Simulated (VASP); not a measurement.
# PtSe2 (v_hb.a) in VASP: single point with PBE+D3(BJ)

Aim: the single point of PtSe2 (v_hb.a) with PBE+D3(BJ).

Everything below comes from runs of VASP 6.6.1. Logs are shortened: lines on timing, memory, paths and dates and some standing lists are left out, and cuts for length are marked.

## Step 1: The cell of the first run

The cell holds a slab with vacuum, 3 atoms: a = 3.571 Å, b = 3.571 Å, c = 22.220 Å, α = 90.00°, β = 90.00°, γ = 120.00°.

## Step 2: Single point, PBE+D3(BJ)

INCAR

```
SYSTEM = PtSe2
PREC = Accurate
ENCUT = 400
EDIFF = 1E-6
ISMEAR = 0
SIGMA = 0.04
LREAL = .FALSE.
LASPH = .TRUE.
NELM = 120
ALGO = Normal
ISIF = 2
LWAVE = .FALSE.
LCHARG = .FALSE.
LDIPOL = .TRUE.
IDIPOL = 3
DIPOL = 0.5 0.5 0.399
GGA = PE
IVDW = 12
NBANDS = 18
GGA_COMPAT = .FALSE.
NELMDL = -8
```

KPOINTS

```
regular mesh
0
G
  12 12 1
  0 0 0
```

POSCAR

```
PtSe2
1.0
    3.5708955070      0.0000000000      0.0000000000
   -1.7854477535      3.0924862233      0.0000000000
    0.0000000000      0.0000000000     22.2200000000
Se Pt
2 1
Direct
    0.3333333333      0.6666666667      0.3357057656
    0.6666666667      0.3333333333      0.4621232844
    0.0000000000      0.0000000000      0.3991245047
```

Potentials or basis: VASP PAW PBE potentials, release 64 (Se, Pt).

Launch:

```sh
$ cat potpaw_PBE.64/Se/POTCAR potpaw_PBE.64/Pt/POTCAR > POTCAR
$ mpirun -np 1 vasp_std > vasp.out
```

OUTCAR:

```text
SYSTEM = PtSe2
   PREC = Accurate
   ENCUT = 400
   EDIFF = 1E-6
   ISMEAR = 0
   LREAL = .FALSE.
   LASPH = .TRUE.
   NELM = 120
   ISIF = 2
   GGA = PE
   IVDW = 12
   NELMDL = -8
 IVDW          = 12

 ion  position               nearest neighbor table
   1  0.333  0.667  0.336-   3 2.50   3 2.50   3 2.50
   2  0.667  0.333  0.462-   3 2.49   3 2.49   3 2.49
   3  0.000  0.000  0.399-   2 2.49   2 2.49   2 2.49   1 2.50   1 2.50   1 2.50

  LATTYP: Found a hexagonal cell.
 ALAT       =     3.5708955070
 C/A-ratio  =     6.2225287624

  Lattice vectors:

 A1 = (   3.5708955070,   0.0000000000,   0.0000000000)
 A2 = (  -1.7854477535,   3.0924862233,   0.0000000000)
 A3 = (   0.0000000000,   0.0000000000,  22.2200000000)

Analysis of symmetry for initial positions (statically):
=====================================================================
 Subroutine PRICEL returns:
 Original cell was already a primitive cell.

 Routine SETGRP: Setting up the symmetry group for a
 hexagonal supercell.

 Subroutine GETGRP returns: Found  6 space group operations
 (whereof  6 operations were pure point group operations)
 out of a pool of 24 trial point group operations.

The static configuration has the point symmetry C_3v.

Analysis of symmetry for dynamics (positions and initial velocities):
=====================================================================
 Subroutine PRICEL returns:
 Original cell was already a primitive cell.

 Routine SETGRP: Setting up the symmetry group for a
 hexagonal supercell.

 Subroutine GETGRP returns: Found  6 space group operations
 (whereof  6 operations were pure point group operations)
 out of a pool of 24 trial point group operations.

The dynamic configuration has the point symmetry C_3v.

 Subroutine INISYM returns: Found  6 space group operations
 (whereof  6 operations are pure point group operations),
 and found     1 'primitive' translations

----------------------------------------------------------------------------------------

                                     Primitive cell

  volume of cell :     245.3742

  direct lattice vectors                    reciprocal lattice vectors
     3.570895507  0.000000000  0.000000000     0.280041798  0.161682208  0.000000000
    -1.785447753  3.092486223  0.000000000     0.000000000  0.323364415  0.000000000
     0.000000000  0.000000000 22.220000000     0.000000000  0.000000000  0.045004500

  length of vectors
     3.570895507  3.570895507 22.220000000     0.323364415  0.323364415  0.045004500

  position of ions in fractional coordinates (direct lattice)
[... 85 lines left out ...]
   PSTRESS=    0.0 pullay stress
   NELECT =      22.0000    total number of electrons
   NUPDOWN=      -1.0000    fix difference up-down
   EMIN   =  10.00;   EMAX   =-10.00  energy-range for DOS
   EFERMI =   0.00;   METHOD = LEGACY
   ISMEAR =     0;   SIGMA  =   0.04  broadening in eV -4-tet -1-fermi 0-gaus
   EFERMI_NEDOS =   21; number of points for ismear=-14 and -15
   IALGO  =     38    algorithm
   IMIX   =      4    mixing-type and parameters
     AMIX     =   0.40;   BMIX     =  1.00
     AMIX_MAG =   1.60;   BMIX_MAG =  1.00
  volume/ion in A,a.u.               =      81.79       551.96
  Fermi-wavevector in a.u.,A,eV,Ry     =   0.732722  1.384644  7.304722  0.536882
  Thomas-Fermi vector in A             =   1.825255
   LORBIT       =      0    0 simple, 1 ext, 2 COOP (PROOUT), +10 PAW based schemes
   GGA     = PE    functional components
   LHFCALC =     F    Hartree Fock is set to
   AEXX    =    0.0000 exact exchange contribution
   IVDW    =    12    specifies the selected vdW correction
   LEPSILON=     F    determine dielectric tensor
   LRPA    =     F    only Hartree local field effects (RPA)
 non-spin polarized calculation
 Gauss-broadening in eV      SIGMA  =   0.04
  energy-cutoff  :      400.00
  volume of cell :      245.37
 maximum number of plane-waves:      4478
 NGX is ok and might be reduce to    24
   NGX = 11   NGY = 11   NGZ = 73

 dipolmoment           0.000000      0.000000      0.000012 electrons x Angstroem

 number of electron      22.0000001 magnetization

 dipolmoment           0.000000      0.000000     -0.000190 electrons x Angstroem

 Free energy of the ion-electron system (eV)
  ---------------------------------------------------
  ext. energy  EPLUGINS =         0.00000000
  ---------------------------------------------------
  free energy    TOTEN  =       -14.13338740 eV

  energy without entropy =      -14.13338740  energy(sigma->0) =      -14.13338740

 E-fermi :  -2.3459     XC(G=0):  -3.1966

 val. band max:       -2.5582618247   @ k =   0.0833  -0.0000   0.0000
 cond. band min:      -1.5004162300   @ k =   0.2500   0.2500   0.0000
 fundamental gap:      1.0578455947
 Fermi energy:        -2.3459066270

 k-point     1 :       0.0000    0.0000    0.0000
  band No.  band energies     occupation
      1     -17.0825      2.00000
      2     -15.4454      2.00000
      3      -8.4015      2.00000
      4      -7.8690      2.00000
      5      -7.8690      2.00000
      6      -5.8095      2.00000
[... 376 lines left out ...]
      5      -7.9607      2.00000
      6      -6.4787      2.00000
[... 10 lines left out ...]
     17       6.0433      0.00000
     18       6.7711      0.00000

------------------------ aborting loop because EDIFF is reached ----------------------------------------

 vacuum level on the upper side and lower side of the slab       (xc-potential included)        -0.008        -0.005

 Edisp (eV)   -0.95464

 E8    (eV) :    -0.4376

  FORCE on cell =-STRESS in cart. coord.  units (eV):
  Direction    XX          YY          ZZ          XY          YZ          ZX
  --------------------------------------------------------------------------------------
  -------------------------------------------------------------------------------------
  Total       2.50817     2.50817    -0.02844    -0.00000     0.00000     0.00000
  in kB      16.37715    16.37715    -0.18571    -0.00000     0.00000     0.00000
  external pressure =       10.86 kB  Pullay stress =        0.00 kB

 VOLUME and BASIS-vectors are now :
 -----------------------------------------------------------------------------
  energy-cutoff  :      400.00
  volume of cell :      245.37
      direct lattice vectors                 reciprocal lattice vectors
     3.570895507  0.000000000  0.000000000     0.280041798  0.161682208  0.000000000
    -1.785447753  3.092486223  0.000000000     0.000000000  0.323364415  0.000000000
     0.000000000  0.000000000 22.220000000     0.000000000  0.000000000  0.045004500

 POSITION                                       TOTAL-FORCE (eV/Angst)
 -----------------------------------------------------------------------------------
     -0.00000      2.06166      7.45938         0.000000     -0.000000      0.037803
      1.78545      1.03083     10.26838        -0.000000      0.000000      0.039969
      0.00000      0.00000      8.86855         0.000000      0.000000     -0.077772
 -----------------------------------------------------------------------------------
    total drift:                               -0.000000      0.000000      0.000130

  FREE ENERGIE OF THE ION-ELECTRON SYSTEM (eV)
  ---------------------------------------------------
  free  energy   TOTEN  =       -15.0880234869 eV

  energy  without entropy=      -15.0880234869  energy(sigma->0) =      -15.08802349

 vacuum level on the upper side and lower side of the slab         2.681         2.685
```

OSZICAR:

```text
N       E                     dE             d eps       ncg     rms          rms(c)
DAV:   1     0.147852255185E+03    0.14785E+03   -0.65222E+03   692   0.725E+02
DAV:   2    -0.803154607885E+00   -0.14866E+03   -0.14164E+03   960   0.160E+02
DAV:   3    -0.147434092057E+02   -0.13940E+02   -0.13852E+02   844   0.577E+01
[... 17 lines left out ...]
DAV:  21    -0.141333758271E+02   -0.18496E-04   -0.10969E-06   682   0.461E-03    0.710E-04
DAV:  22    -0.141333814869E+02   -0.56597E-05   -0.11578E-07   690   0.193E-03    0.945E-04
DAV:  23    -0.141333851681E+02   -0.36812E-05   -0.66442E-08   680   0.913E-04    0.330E-04
DAV:  24    -0.141333871684E+02   -0.20003E-05   -0.40765E-08   676   0.597E-04    0.219E-04
DAV:  25    -0.141333874016E+02   -0.23320E-06   -0.30843E-09   702   0.311E-04
   1 F= -.15088023E+02 E0= -.15088023E+02  d E =-.569846E-15
```

Wall time 1.7 min (1 thread of AMD EPYC 7R43 (Zen 3), shared host); peak memory 0.26 GiB.

Results:

| Item | Value |
| --- | --- |
| Free energy | -15.0880 eV |
| Largest force | 0.078 eV/Å |
| Band gap on the k mesh | 1.06 eV, indirect (least direct gap 1.47 eV) |
| Dispersion energy per atom | -0.318 eV |

Forces on the atoms (eV/Å):
```
Se   0.000  0.000  0.038
Se   0.000  0.000  0.040
Pt   0.000  0.000 -0.078
```

Caveat: spin-orbit coupling is left out, which moves the levels of the heavy elements.
